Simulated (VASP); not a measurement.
**MgSe: single point with PBE**

The system is MgSe.

```
CELL_PARAMETERS angstrom
4.19313 0.00000 0.00000
-2.09657 3.63136 0.00000
0.00000 0.00000 6.77097
ATOMIC_POSITIONS crystal
Mg 0.66667 0.33333 0.49831
Mg 0.33333 0.66667 0.99831
Se 0.66667 0.33333 0.87669
Se 0.33333 0.66667 0.37669
```

```json
{"Program": "VASP 6.6.1", "Task": "single point", "Functional": "PBE", "Potentials or basis": "VASP PAW PBE potentials, release 64 (Mg, Se)", "Cutoff": "600 eV", "k mesh": "7 × 7 × 4", "Occupations": "fermi-dirac, width 0.01 eV", "Spin": "no spin polarisation", "Dipole correction": "no", "Further INCAR settings": "ALGO = Normal; EDIFF = 1e-06; NBANDS = 16"}
```

```json
{
  "Pressure": "2.1 GPa",
  "Largest force": "0.013 eV/Å",
  "Band gap on the k mesh": "2.75 eV"
}
```

Forces on the atoms (eV/Å):
```
Mg   0.000  0.000 -0.013
Mg   0.000  0.000 -0.013
Se   0.000  0.000  0.013
Se   0.000  0.000  0.013
```

Levels at points of the mesh, in eV from the valence-band top:
```
           k point  band 4  band 5  band 6  band 7  band 8  band 9  band 10  band 11  band 12  band 13
(0.00, 0.00, 0.00)   -0.51   -0.51   -0.06   -0.06    0.00    2.75     3.98     6.84     6.84     7.40
(0.00, 0.00, 0.50)   -2.05   -0.30   -0.30   -0.30   -0.30    4.26     4.26     7.03     7.03     7.03
```

It took 22 s on 1 thread of Intel(R) Xeon(R) 6975P-C (Granite Rapids), with other jobs on the host, peak memory 0.25 GiB.
